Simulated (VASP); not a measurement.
Runs of VASP 6.6.1 on TeMoS. The cell holds a slab with vacuum, 3 atoms: a = 3.368 Å, b = 3.368 Å, c = 31.053 Å, α = 90.00°, β = 90.00°, γ = 120.00°. 

```tsv
level	spin	cutoff (eV)	smearing	gap on the mesh (eV)	largest force (eV/Å)
r2SCAN	off	440	gaussian 0.01 eV	1.04	0.03
PBE	off	400	gaussian 0.01 eV	0.97	0.27
PBE	non-collinear, zero start, SOC	400	fermi-dirac 0.02 eV	-	0.29
PBEsol	off	400	gaussian 0.01 eV	(a)	0.21
```

Alike in all rows: task single point; potentials or basis VASP PAW PBE potentials, release 64 (Mo_sv, S, Te); cell as given; k mesh 6 × 6 × 1.

Question: Estimate the missing entries.

Answer: (a) 0.96.

Caveats: spin-orbit coupling is left out, which moves the levels of the heavy elements (at least some runs); the PAW data sets were made with another functional, which shifts forces and pressure a little (at least some runs).

A k mesh can miss the band edges, and rows without SOC leave out spin-orbit coupling on Mo, Te.

Time and hardware: 4 timed runs behind this (inputs of 3 atoms) needed 60 s to 14 min of wall time each, on one MPI rank of Intel Xeon (Emerald Rapids) or Intel Xeon 8481C. The hosts were shared, so the times are rough.
